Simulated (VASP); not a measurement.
# Ru (Pm-3m) in VASP: a series of runs, part 2 of 2

VASP 6.6.1.

### Step 4. Single point, PBE (volume scaled by 0.975)

Input file INCAR:

```
PREC = Accurate
ENCUT = 520
EDIFF = 1E-6
ISMEAR = -1
SIGMA = 0.08
LREAL = F
LASPH = T
NELM = 60
ALGO = Normal
ISIF = 2
LWAVE = F
LCHARG = F
GGA = PE
NBANDS = 13
```

Input file KPOINTS:

```
Automatic mesh
0
Gamma
  13 13 13
```

Input file POSCAR:

```
Ru
1.0
    2.4904377187      0.0000000000      0.0000000000
    0.0000000000      2.4904377187      0.0000000000
    0.0000000000      0.0000000000      2.4904377187
Ru
1
Direct
    0.0000000000      0.0000000000      0.0000000000
```

Potentials or basis: VASP PAW PBE potentials, release 64 (Ru_pv).

Launch:

```bash
cat potpaw_PBE.64/Ru_pv/POTCAR > POTCAR
mpirun -np 1 vasp_std > vasp.out
```

OUTCAR:

```text
PREC = Accurate
   ENCUT = 520
   EDIFF = 1E-6
   ISMEAR = -1
   LREAL = F
   LASPH = T
   NELM = 60
   ISIF = 2
   GGA = PE

 ion  position               nearest neighbor table
   1  0.000  0.000  0.000-

  LATTYP: Found a simple cubic cell.
 ALAT       =     2.4904377187

  Lattice vectors:

 A1 = (   2.4904377187,   0.0000000000,   0.0000000000)
 A2 = (   0.0000000000,   2.4904377187,   0.0000000000)
 A3 = (   0.0000000000,   0.0000000000,   2.4904377187)

Analysis of symmetry for initial positions (statically):
=====================================================================
 Subroutine PRICEL returns:
 Original cell was already a primitive cell.

 Routine SETGRP: Setting up the symmetry group for a
 simple cubic supercell.

 Subroutine GETGRP returns: Found 48 space group operations
 (whereof 48 operations were pure point group operations)
 out of a pool of 48 trial point group operations.

The static configuration has the point symmetry O_h .

Analysis of symmetry for dynamics (positions and initial velocities):
=====================================================================
 Subroutine PRICEL returns:
 Original cell was already a primitive cell.

 Routine SETGRP: Setting up the symmetry group for a
 simple cubic supercell.

 Subroutine GETGRP returns: Found 48 space group operations
 (whereof 48 operations were pure point group operations)
 out of a pool of 48 trial point group operations.

The dynamic configuration has the point symmetry O_h .

 Subroutine INISYM returns: Found 48 space group operations
 (whereof 48 operations are pure point group operations),
 and found     1 'primitive' translations

----------------------------------------------------------------------------------------

                                     Primitive cell

  volume of cell :      15.4464

  direct lattice vectors                    reciprocal lattice vectors
     2.490437719  0.000000000  0.000000000     0.401535839  0.000000000  0.000000000
     0.000000000  2.490437719  0.000000000     0.000000000  0.401535839  0.000000000
     0.000000000  0.000000000  2.490437719     0.000000000  0.000000000  0.401535839
[... 112 lines left out ...]
   LRPA    =     F    only Hartree local field effects (RPA)
 non-spin polarized calculation
  energy-cutoff  :      520.00
  volume of cell :       15.45
 maximum number of plane-waves:       437
 NGX is ok and might be reduce to    20
   NGX =  9   NGY =  9   NGZ =  9

 number of electron      13.9999993 magnetization

 Free energy of the ion-electron system (eV)
  ---------------------------------------------------
  ext. energy  EPLUGINS =         0.00000000
  ---------------------------------------------------
  free energy    TOTEN  =        -8.10628359 eV

  energy without entropy =       -8.07844204  energy(sigma->0) =       -8.09236282

 E-fermi :  10.8951     XC(G=0): -13.1688

 val. band max:       10.8793869377   @ k =   0.4615   0.2308   0.2308
 cond. band min:      10.8951901687   @ k =   0.3846   0.0769   0.0000
 fundamental gap:      0.0158032310
 Fermi energy:        10.8951242162

 k-point     1 :       0.0000    0.0000    0.0000
  band No.  band energies     occupation
      1     -31.5214      2.00000
      2     -31.5214      2.00000
      3     -31.5214      2.00000
      4       3.6270      2.00000
      5       5.3956      2.00000
      6       5.3956      2.00000
      7      12.5714      0.00000
      8      12.5714      0.00000
      9      12.5714      0.00000
     10      21.8049      0.00000
     11      27.7294      0.00000
     12      27.7294      0.00000
     13      27.7294      0.00000
[... 354 lines left out ...]
  band No.  band energies     occupation
      1     -32.4182      2.00000
      2     -32.1810      2.00000
      3     -31.3673      2.00000
      4       5.8685      2.00000
      5       6.7432      2.00000
      6      10.4584      1.99152
      7      10.4803      1.98887
      8      11.0386      0.28543
      9      13.1232      0.00000
     10      19.9391      0.00000
     11      21.8047      0.00000
     12      25.4760      0.00000
     13      29.2698      0.00000

 [... further k-points ...]

------------------------ aborting loop because EDIFF is reached ----------------------------------------

  FORCE on cell =-STRESS in cart. coord.  units (eV):
  Direction    XX          YY          ZZ          XY          YZ          ZX
  --------------------------------------------------------------------------------------
  -------------------------------------------------------------------------------------
  Total        0.5810450      0.5810450      0.5810450     -0.0000000     -0.0000000      0.0000000
  in kB       60.2689001     60.2689001     60.2689001     -0.0000000     -0.0000000      0.0000000
  external PRESSURE =      60.2689001 kB  Pullay stress =       0.0000000 kB

 VOLUME and BASIS-vectors are now :
 -----------------------------------------------------------------------------
  energy-cutoff  :      520.00
  volume of cell :       15.45
      direct lattice vectors                 reciprocal lattice vectors
     2.490437719  0.000000000  0.000000000     0.401535839  0.000000000  0.000000000
     0.000000000  2.490437719  0.000000000     0.000000000  0.401535839  0.000000000
     0.000000000  0.000000000  2.490437719     0.000000000  0.000000000  0.401535839

 POSITION                                       TOTAL-FORCE (eV/Angst)
 -----------------------------------------------------------------------------------
      0.00000      0.00000      0.00000         0.000000      0.000000      0.000000
 -----------------------------------------------------------------------------------
    total drift:                                0.000000      0.000000      0.000000

  FREE ENERGIE OF THE ION-ELECTRON SYSTEM (eV)
  ---------------------------------------------------
  free  energy   TOTEN  =        -8.1062835927 eV

  energy  without entropy=       -8.0784420437  energy(sigma->0) =       -8.09236282
```

OSZICAR:

```text
N       E                     dE             d eps       ncg     rms          rms(c)
DAV:   1     0.107610746396E+03    0.10761E+03   -0.84379E+03  2184   0.112E+03
DAV:   2    -0.723363324202E+01   -0.11484E+03   -0.11024E+03  2364   0.317E+02
DAV:   3    -0.848162348445E+01   -0.12480E+01   -0.12446E+01  2519   0.371E+01
DAV:   4    -0.848564533496E+01   -0.40219E-02   -0.40218E-02  2314   0.226E+00
DAV:   5    -0.848567513141E+01   -0.29796E-04   -0.29798E-04  2559   0.176E-01    0.105E+01
DAV:   6    -0.812610597664E+01    0.35957E+00   -0.67881E-01  2214   0.100E+01    0.356E+00
DAV:   7    -0.810807594383E+01    0.18030E-01   -0.35011E-02  2369   0.209E+00    0.127E+00
DAV:   8    -0.810649759609E+01    0.15783E-02   -0.40174E-03  2259   0.793E-01    0.202E-01
DAV:   9    -0.810628849542E+01    0.20910E-03   -0.14083E-04  2314   0.157E-01    0.168E-02
DAV:  10    -0.810628342391E+01    0.50715E-05   -0.45238E-06  2419   0.257E-02    0.196E-03
DAV:  11    -0.810628359268E+01   -0.16876E-06   -0.24236E-07  1162   0.649E-03
   1 F= -.81062836E+01 E0= -.80923628E+01  d E =-.278415E-01
```

Run time: 5.5 s. Hardware: 1 thread of Intel Xeon 6975P-C (Granite Rapids), shared host; peak memory 0.13 GiB.

Results:

```
Free energy            : -8.1063 eV
Pressure               : 6.0 GPa
Band gap on the k mesh : zero (band 7 reaches 14.44 eV, above the bottom of band 8 at 9.92 eV)
```

Levels at points of the mesh, in eV from the Fermi level:
```
           k point  band 3  band 4  band 5  band 6  band 7  band 8  band 9  band 10  band 11  band 12
(0.00, 0.00, 0.00)  -42.42   -7.27   -5.50   -5.50    1.68    1.68    1.68    10.91    16.83    16.83
```

### Step 5. The runs side by side

| cell | gap on the mesh (eV) | pressure (GPa) |
| --- | --- | --- |
| a = 2.469 Å, 1 atom | none | 12.9 |
| a = 2.512 Å, 1 atom | none | 0.1 |
| a = 2.490 Å, 1 atom | none | 6.0 |

Alike in all rows: task single point; level PBE; potentials or basis VASP PAW PBE potentials, release 64 (Ru_pv); no spin polarisation; k mesh 13 × 13 × 13; cutoff (eV) 520; smearing fermi-dirac 0.08 eV.

Total energies depend on the potentials used, so only differences within one code and one set of settings carry meaning.
